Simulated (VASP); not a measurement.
GaN, 2 atoms in the cell. The structure is trigonal, space group R3m (No. 160). Conventional cell: a = 2.868 Å, b = 2.868 Å, c = 9.906 Å, α = 90.00°, β = 90.00°, γ = 120.00°. Ga (site symmetry 3m) has 4 N at 1.85 to 2.48 Å within 2.5 Å. Within 2.5 Å of N (site symmetry 3m) lie 4 Ga at 1.85 to 2.48 Å.  This cell differs from its parent crystal: ratio of the length along [111] to the lengths across it x 1.41, volume and fractional coordinates fixed.

- Program: VASP 6.6.1
- Task: single point
- Functional: PBE
- Potentials or basis: VASP PAW PBE potentials, release 64 (Ga_d, N)
- Cutoff: 520 eV
- k mesh: 12 × 12 × 12
- Occupations: gaussian, width 0.05 eV
- Spin: no spin polarisation
- Dipole correction: no
- Further INCAR settings: ALGO = Normal; EDIFF = 1e-06; NBANDS = 16

Potentials or basis: VASP PAW PBE potentials, release 64 (Ga_d, N).

Launch:

```console
$ cat potpaw_PBE.64/Ga_d/POTCAR potpaw_PBE.64/N/POTCAR > POTCAR
$ mpirun -np 1 vasp_std > vasp.out
```

Hardware: 1 thread of Intel(R) Xeon(R) Platinum 8259CL CPU @ 2.50GHz (Skylake/Cascade Lake), on a shared host.

Estimate the wall time of this run.

Wall time 100 s on 1 thread of Intel(R) Xeon(R) Platinum 8259CL CPU @ 2.50GHz (Skylake/Cascade Lake), with other jobs on the host, peak memory 0.21 GiB. Counts: scf iterations 13, k points 189.
